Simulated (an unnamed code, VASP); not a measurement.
# AlCr2C in VASP and in the unnamed code

```
Al Cr C
1.0
     2.82510    0.00000    0.00000
    -1.41255    2.44661    0.00000
     0.00000    0.00000   12.60137
Al Cr C
2 4 2
Direct
  0.66667 0.33333 0.25000
  0.33333 0.66667 0.75000
  0.33333 0.66667 0.41494
  0.66667 0.33333 0.91494
  0.66667 0.33333 0.58506
  0.33333 0.66667 0.08506
  0.00000 0.00000 0.50000
  0.00000 0.00000 0.00000
```

Alike in both runs: task relaxation of cell and atoms; functional PBE; k mesh 15 × 15 × 4; occupations gaussian, width 0.1 eV; no spin polarisation.

|  | VASP | unnamed code |
| --- | --- | --- |
| version | VASP 6.6.1 | unnamed code |
| potentials or method | VASP PAW PBE potentials, release 64 (Al, Cr_pv, C) | scalar-relativistic, plane waves, PAW |
| plane-wave cutoff (eV) | 600 | 420 |
| valence electrons in the cell | 62 | 70 |

```tsv
	VASP	unnamed code	unnamed code less VASP
gap on the k mesh at the Fermi level, each at its own relaxed structure (eV)	none	none	-
relaxed volume (Å³/atom)	11.09	11.10	+0.005
relaxed length of the cell vector where the two differ most in proportion (Å)	12.690	12.699	+0.0086
```

A gap of «none» marks a metal or a gap that the smearing closes. VASP's potentials hold 62 valence electrons a cell and the unnamed code's 70, so a difference there can come from the potentials and not from the codes.

Cost of the runs:

|  | VASP | unnamed code |
| --- | --- | --- |
| wall time | not given | 154 s |
| run on | 1 core | 2 threads |
| processor | Intel Xeon Platinum 8275CL (Skylake/Cascade Lake) | Arm Neoverse N1 |
| launch command | `mpirun -np 1 vasp_std > vasp.out` | `dft run input.yaml --threads 2 --pin off --max-ram 5120MiB --backend cpu --events-out ev --progress --plain --runs-dir out` |

Each run was timed once on a host shared with other jobs, which can slow it. The unnamed code's time covers its whole relaxation, of 8 steps. The unnamed code was a development build.
